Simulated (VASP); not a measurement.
# AlCo (Pm-3m) in VASP: further runs

Runs on AlCo. Level: PBEsol. Tasks: elastic constants.

All numbers are computed with VASP 6.6.1; they aren't measurements. Logs are shortened: lines on timing, memory, paths and dates and some standing lists are left out, and cuts for length are marked.

**1. The cell of the first run**

It takes space group Pm-3m (No. 221, cubic). Conventional cell: a = 2.761 Å, b = 2.761 Å, c = 2.761 Å, α = 90.00°, β = 90.00°, γ = 90.00°. Al (site symmetry m-3m) has 8 Co at 2.39 Å and 6 Al at 2.76 Å within 3.2 Å. Co (site symmetry m-3m) has 8 Al at 2.39 Å and 6 Co at 2.76 Å within 3.2 Å.

**2. Elastic constants, PBEsol**

The input, INCAR:

```
ALGO = Normal
EDIFF = 1E-8
ENCUT = 600
GGA = PS
IBRION = 6
ISIF = 3
ISMEAR = -1
LASPH = T
LCHARG = F
LREAL = F
LWAVE = F
NELM = 80
NFREE = 2
NSW = 1
POTIM = 0.015
PREC = Accurate
SIGMA = 0.1
```

The input, KPOINTS:

```
k-points
0
Gamma
  16 16 16
```

The input, POSCAR:

```
AlCo
1.0
    2.7607364646      0.0000000000      0.0000000000
    0.0000000000      2.7607364646      0.0000000000
    0.0000000000      0.0000000000      2.7607364646
Al Co
1 1
Direct
    0.0000000000      0.0000000000      0.0000000000
    0.5000000000      0.5000000000      0.5000000000
```

Potentials or basis: VASP PAW PBE potentials, release 64 (Al, Co).

Run with:

```sh
> cat potpaw_PBE.64/Al/POTCAR potpaw_PBE.64/Co/POTCAR > POTCAR
> mpirun -np 1 vasp_std > vasp.out
```

OUTCAR:

```text
EDIFF = 1E-8
   ENCUT = 600
   GGA = PS
   IBRION = 6
   ISIF = 3
   ISMEAR = -1
   LASPH = T
   LREAL = F
   NELM = 80
   NFREE = 2
   NSW = 1
   POTIM = 0.015
   PREC = Accurate

 ion  position               nearest neighbor table
   1  0.000  0.000  0.000-   2 2.39   2 2.39   2 2.39   2 2.39   2 2.39   2 2.39   2 2.39   2 2.39

   2  0.500  0.500  0.500-   1 2.39   1 2.39   1 2.39   1 2.39   1 2.39   1 2.39   1 2.39   1 2.39

  LATTYP: Found a simple cubic cell.
 ALAT       =     2.7607364646

  Lattice vectors:

 A1 = (   2.7607364646,   0.0000000000,   0.0000000000)
 A2 = (   0.0000000000,   2.7607364646,   0.0000000000)
 A3 = (   0.0000000000,   0.0000000000,   2.7607364646)

Analysis of symmetry for initial positions (statically):
=====================================================================
 Subroutine PRICEL returns:
 Original cell was already a primitive cell.

 Routine SETGRP: Setting up the symmetry group for a
 simple cubic supercell.

 Subroutine GETGRP returns: Found 48 space group operations
 (whereof 48 operations were pure point group operations)
 out of a pool of 48 trial point group operations.

The static configuration has the point symmetry O_h .

Analysis of symmetry for dynamics (positions and initial velocities):
=====================================================================
 Subroutine PRICEL returns:
 Original cell was already a primitive cell.

 Routine SETGRP: Setting up the symmetry group for a
 simple cubic supercell.

 Subroutine GETGRP returns: Found 48 space group operations
 (whereof 48 operations were pure point group operations)
 out of a pool of 48 trial point group operations.

The dynamic configuration has the point symmetry O_h .

 Subroutine INISYM returns: Found 48 space group operations
 (whereof 48 operations are pure point group operations),
 and found     1 'primitive' translations

----------------------------------------------------------------------------------------

                                     Primitive cell

  volume of cell :      21.0414

  direct lattice vectors                    reciprocal lattice vectors
     2.760736465  0.000000000  0.000000000     0.362222187  0.000000000  0.000000000
     0.000000000  2.760736465  0.000000000     0.000000000  0.362222187  0.000000000
     0.000000000  0.000000000  2.760736465     0.000000000  0.000000000  0.362222187

  length of vectors
     2.760736465  2.760736465  2.760736465     0.362222187  0.362222187  0.362222187

  position of ions in fractional coordinates (direct lattice)
     0.000000000  0.000000000  0.000000000
     0.500000000  0.500000000  0.500000000

  ion indices of the primitive-cell ions
   primitive index   ion index
                 1           1
                 2           2

----------------------------------------------------------------------------------------

 KPOINTS: k-points

Automatic generation of k-mesh.
 Grid dimensions read from file:
 generate k-points for:   16   16   16

 Generating k-lattice:

  Cartesian coordinates                     Fractional coordinates (reciprocal lattice)
     0.022638887  0.000000000  0.000000000     0.062500000  0.000000000  0.000000000
     0.000000000  0.022638887  0.000000000     0.000000000  0.062500000  0.000000000
     0.000000000  0.000000000  0.022638887     0.000000000  0.000000000  0.062500000

  Length of vectors
     0.022638887  0.022638887  0.022638887

  Shift w.r.t. Gamma in fractional coordinates (k-lattice)
     0.000000000  0.000000000  0.000000000

 Subroutine IBZKPT returns following result:
 ===========================================

 Found    165 irreducible k-points:

 Following reciprocal coordinates:
            Coordinates               Weight
  0.000000  0.000000  0.000000      1.000000
  0.062500  0.000000  0.000000      6.000000
[... 54 lines left out ...]
   EMIN   =  10.00;   EMAX   =-10.00  energy-range for DOS
   EFERMI =   0.00;   METHOD = LEGACY
   ISMEAR =    -1;   SIGMA  =   0.10  broadening in eV -4-tet -1-fermi 0-gaus
   EFERMI_NEDOS =   21; number of points for ismear=-14 and -15
   IALGO  =     38    algorithm
   IMIX   =      4    mixing-type and parameters
     AMIX     =   0.40;   BMIX     =  1.00
     AMIX_MAG =   1.60;   BMIX_MAG =  1.00
  volume/ion in A,a.u.               =      10.52        71.00
  Fermi-wavevector in a.u.,A,eV,Ry     =   1.357616  2.565522 25.077188  1.843121
  Thomas-Fermi vector in A             =   2.484519
   LORBIT       =      0    0 simple, 1 ext, 2 COOP (PROOUT), +10 PAW based schemes
   GGA     = PS    functional components
   LHFCALC =     F    Hartree Fock is set to
   AEXX    =    0.0000 exact exchange contribution
   IVDW    =     0    specifies the selected vdW correction
   LEPSILON=     F    determine dielectric tensor
   LRPA    =     F    only Hartree local field effects (RPA)
 finite differences with symmetry
 non-spin polarized calculation
  energy-cutoff  :      600.00
  volume of cell :       21.04
 maximum number of plane-waves:       739
 NGX is ok and might be reduce to    24
   NGX = 11   NGY = 11   NGZ = 11

--------------------------------------- Ionic step        1  -------------------------------------------

 number of electron      12.0000002 magnetization

 Free energy of the ion-electron system (eV)
  ---------------------------------------------------
  ext. energy  EPLUGINS =         0.00000000
  ---------------------------------------------------
  free energy    TOTEN  =       -13.02947011 eV

  energy without entropy =      -13.00461129  energy(sigma->0) =      -13.01704070

------------------------ aborting loop because EDIFF is reached ----------------------------------------

  FORCE on cell =-STRESS in cart. coord.  units (eV):
  Direction    XX          YY          ZZ          XY          YZ          ZX
  --------------------------------------------------------------------------------------
  -------------------------------------------------------------------------------------
  Total        1.9776093      1.9776093      1.9776093      0.0000000      0.0000000     -0.0000000
  in kB      150.5830960    150.5830960    150.5830960      0.0000000      0.0000000     -0.0000000
  external PRESSURE =     150.5830960 kB  Pullay stress =       0.0000000 kB
[... 89 lines left out ...]
  FREE ENERGIE OF THE ION-ELECTRON SYSTEM (eV)
  ---------------------------------------------------
  free  energy   TOTEN  =       -12.9936881413 eV

  energy  without entropy=      -12.9693150572  energy(sigma->0) =      -12.98150160

[... ionic steps 4 to 14 ...]

--------------------------------------- Ionic step       15  -------------------------------------------

 number of electron      12.0000002 magnetization

------------------------ aborting loop because EDIFF is reached ----------------------------------------
[... 67 lines left out ...]
--------------------------------------- Ionic step       17  -------------------------------------------

 number of electron      12.0000002 magnetization

 Free energy of the ion-electron system (eV)
  ---------------------------------------------------
  ext. energy  EPLUGINS =         0.00000000
  ---------------------------------------------------
  free energy    TOTEN  =       -13.02835152 eV

  energy without entropy =      -13.00349437  energy(sigma->0) =      -13.01592294

 E-fermi :  11.7401     XC(G=0): -12.8607

 val. band max:       11.7168583124   @ k =   0.5000   0.3750   0.0000
 cond. band min:      11.7433276696   @ k =   0.0625   0.5000   0.3750
 fundamental gap:      0.0264693572
 Fermi energy:        11.7400712902

 k-point     1 :       0.0000    0.0000    0.0000
  band No.  band energies     occupation
      1       0.0487      2.00000
      2       8.3368      2.00000
      3       8.3372      2.00000
      4      10.8428      1.99975
      5      10.8432      1.99975
      6      10.8432      1.99975
      7      18.2435      0.00000
      8      18.2439      0.00000
      9      18.2439      0.00000
     10      20.9360      0.00000
[... 287 lines left out ...]
 k-point    24 :       0.5000    0.1250    0.0000
  band No.  band energies     occupation
      1       4.8439      2.00000
      2       4.9602      2.00000
      3       9.0973      2.00000
      4       9.7318      2.00000
      5       9.8806      2.00000
      6      10.8245      1.99979
      7      11.9872      0.15579
      8      19.4954      0.00000
      9      20.8606      0.00000
     10      23.4358      0.00000

 [... further k-points ...]

------------------------ aborting loop because EDIFF is reached ----------------------------------------

  FORCE on cell =-STRESS in cart. coord.  units (eV):
  Direction    XX          YY          ZZ          XY          YZ          ZX
  --------------------------------------------------------------------------------------
  -------------------------------------------------------------------------------------
  Total        1.9766979      1.9796233      1.9796233      0.0000000      0.0000000      0.0000000
  in kB      150.5136991    150.7364509    150.7364509      0.0000000      0.0000000      0.0000000
  external PRESSURE =     150.6622003 kB  Pullay stress =       0.0000000 kB
[... 17 lines left out ...]
  FREE ENERGIE OF THE ION-ELECTRON SYSTEM (eV)
  ---------------------------------------------------
  free  energy   TOTEN  =       -13.0283515199 eV

  energy  without entropy=      -13.0034943651  energy(sigma->0) =      -13.01592294

 INTERNAL STRAIN TENSORS FROM STRAINED CELLS
 ============================================

 INTERNAL STRAIN TENSOR FOR ION    1 for displacements in x,y,z  (eV/Angst):
          X           Y           Z          XY          YZ          ZX
  --------------------------------------------------------------------------------
  x     0.00000     0.00000     0.00000     0.00000     0.00000    -0.00000
  y     0.00000     0.00000     0.00000     0.00000     0.00000     0.00000
  z     0.00000     0.00000     0.00000     0.00000     0.00000     0.00000

 INTERNAL STRAIN TENSORS FROM DISPLACED ATOMS
 ============================================

 INTERNAL STRAIN TENSOR FOR ION    1 for displacements in x,y,z  (eV/Angst):
          X           Y           Z          XY          YZ          ZX
  --------------------------------------------------------------------------------
  x     0.00000     0.00000     0.00000     0.00000     0.00000     0.00000
  y     0.00000     0.00000     0.00000     0.00000     0.00000     0.00000
  z     0.00000     0.00000     0.00000     0.00000     0.00000     0.00000

 INTERNAL STRAIN TENSOR FOR ION    2 for displacements in x,y,z  (eV/Angst):
          X           Y           Z          XY          YZ          ZX
  --------------------------------------------------------------------------------
  x     0.00000     0.00000     0.00000     0.00000     0.00000     0.00000
  y     0.00000     0.00000     0.00000     0.00000     0.00000     0.00000
  z     0.00000     0.00000     0.00000     0.00000     0.00000     0.00000

 Eigenvectors and eigenvalues of the dynamical matrix
 ----------------------------------------------------

   1 f  =   11.460121 THz    72.006063 2PiTHz  382.268486 cm-1    47.395230 meV
             X         Y         Z           dx          dy          dz
      0.000000  0.000000  0.000000     0.828223   -0.000000   -0.000000
      1.380368  1.380368  1.380368    -0.560399    0.000000    0.000000
[... 21 lines left out ...]
   6 f/i=    0.000002 THz     0.000013 2PiTHz    0.000072 cm-1     0.000009 meV
             X         Y         Z           dx          dy          dz
      0.000000  0.000000  0.000000    -0.379775    0.406381    0.068354
      1.380368  1.380368  1.380368    -0.561276    0.600597    0.101022

--------------------------------------------------------------------------------------------------------

 ELASTIC MODULI CONTR FROM IONIC RELAXATION (kBar)
 Direction    XX          YY          ZZ          XY          YZ          ZX
 --------------------------------------------------------------------------------
 XX           0.0000      0.0000      0.0000      0.0000      0.0000      0.0000
 YY           0.0000      0.0000      0.0000      0.0000      0.0000      0.0000
 ZZ           0.0000      0.0000      0.0000      0.0000      0.0000      0.0000
 XY           0.0000      0.0000      0.0000      0.0000      0.0000      0.0000
 YZ           0.0000      0.0000      0.0000      0.0000      0.0000      0.0000
 ZX           0.0000      0.0000      0.0000      0.0000      0.0000      0.0000
 --------------------------------------------------------------------------------

 TOTAL ELASTIC MODULI (kBar)
 Direction    XX          YY          ZZ          XY          YZ          ZX
 --------------------------------------------------------------------------------
 XX        3802.1905   1700.0191   1700.0191      0.0000      0.0000     -0.0000
 YY        1700.0191   3802.1905   1700.0191      0.0000      0.0000      0.0000
 ZZ        1700.0191   1700.0191   3802.1905      0.0000      0.0000     -0.0000
 XY           0.0000      0.0000      0.0000   1854.6617      0.0000      0.0000
 YZ           0.0000      0.0000      0.0000      0.0000   1854.6617      0.0000
 ZX          -0.0000      0.0000     -0.0000      0.0000      0.0000   1854.6617
 --------------------------------------------------------------------------------
```

Wall time 32 min (1 thread of Intel Xeon 8259CL, shared host); peak memory 0.68 GiB.

Results:

```yaml
Elastic_constants_C11_C12_C44: 395, 185, 185 GPa
Voigt_bulk_modulus: 255 GPa
Highest_phonon_frequency_at_Γ: 382 cm⁻¹
```

Phonon frequencies in cm⁻¹ (negative: imaginary):
```tsv
q point	frequencies
(0.000, 0.000, 0.000)	0 0 0 382 382 382
```

Elastic tensor in Voigt notation (GPa, in the Cartesian axes of the cell as first typed):
```
395 185 185   0   0   0
185 395 185   0   0   0
185 185 395   0   0   0
  0   0   0 185   0   0
  0   0   0   0 185   0
  0   0   0   0   0 185
```

Clamped-ion elastic tensor (GPa):
```
395 185 185   0   0   0
185 395 185   0   0   0
185 185 395   0   0   0
  0   0   0 185   0   0
  0   0   0   0 185   0
  0   0   0   0   0 185
```

On the elastic constants: the cell is under a pressure of 15.1 GPa, the mean of the first three numbers on the first "in kB" line of OUTCAR. By convention, VASP's IBRION = 6 tables give the curvature of the energy in logarithmic strain, while the moduli and stability follow from the slopes of stress against strain. In a stressed cell the two differ by the pressure in the nine constants of the upper-left block (C11, C12, …, C33). So 15.1 GPa was added to those nine, and the others, such as C44, are unchanged. That makes C11 395 GPa in place of 380, and the Voigt bulk modulus 255 GPa in place of 240. The table in the OUTCAR excerpt is as VASP printed it.

Caveat: the cell is under stress, which shifts elastic constants; the PAW data sets were made with another functional, which shifts forces and pressure a little; the run has no spin polarisation. Spin polarisation is off, so any magnetic state and its effect on volume and gap are missing.

**3. Elastic constants, PBEsol**

This run uses another cell than the first one, of 11.20 Å³/atom.

The input, INCAR:

```
ALGO     = Normal         # electronic algorithm
EDIFF    = 1E-8           # SCF threshold, eV
ENCUT    = 600            # plane-wave cutoff, eV
GGA      = PS             # functional
IBRION   = 6              # ionic algorithm
ISIF     = 3              # what is computed and relaxed
ISMEAR   = -1             # smearing method
LASPH    = True           # aspherical terms in the spheres
LCHARG   = True           # write CHGCAR
LREAL    = False          # projectors in reciprocal space
LWAVE    = False          # write WAVECAR
NELM     = 100            # most SCF steps
NFREE    = 2            
NSW      = 1              # ionic steps
POTIM    = 0.015          # step
PREC     = Accurate       # precision mode
SIGMA    = 0.1            # smearing width, eV
```

KPOINTS is that of step 2.

The input, POSCAR:

```
AlCo
1.0
    2.8186632470      0.0000000000      0.0000000000
    0.0000000000      2.8186632470      0.0000000000
    0.0000000000      0.0000000000      2.8186632470
Al Co
1 1
Direct
    0.0000000000      0.0000000000      0.0000000000
    0.5000000000      0.5000000000      0.5000000000
```

Potentials or basis: VASP PAW PBE potentials, release 64 (Al, Co).

Run with:

```sh
> cat potpaw_PBE.64/Al/POTCAR potpaw_PBE.64/Co/POTCAR > POTCAR
> mpirun -np 1 vasp_std > vasp.out
```

It took 15 min on 1 thread of Intel Xeon Platinum 8488C (Sapphire Rapids), shared host; peak memory 0.7 GiB.

The run converged. Its results:

| Property | Result |
| --- | --- |
| Elastic constants C11, C12, C44 | 310, 141, 154 GPa |
| Voigt bulk modulus | 197 GPa |
| Highest phonon frequency at Γ | 344 cm⁻¹ |

Phonon frequencies in cm⁻¹ (negative: imaginary):
| q point | frequencies |
| --- | --- |
| (0.000, 0.000, 0.000) | 0 0 0 344 344 344 |

Elastic tensor in Voigt notation (GPa, in the Cartesian axes of the cell as first typed):
```
310 141 141   0   0   0
141 310 141   0   0   0
141 141 310   0   0   0
  0   0   0 154   0   0
  0   0   0   0 154   0
  0   0   0   0   0 154
```

Clamped-ion elastic tensor (GPa):
```
310 141 141   0   0   0
141 310 141   0   0   0
141 141 310   0   0   0
  0   0   0 154   0   0
  0   0   0   0 154   0
  0   0   0   0   0 154
```

On the elastic constants: here the cell is under a pressure of 1.0 GPa, so 1.0 GPa was added to the nine constants of the upper-left block (C11, C12, …, C33). That makes C11 310 GPa in place of 309, and the Voigt bulk modulus 197 GPa in place of 196.

Caveat: the cell is under stress, which shifts elastic constants; the PAW data sets were made with another functional, which shifts forces and pressure a little; the run has no spin polarisation.

[end of part 1 of 2]
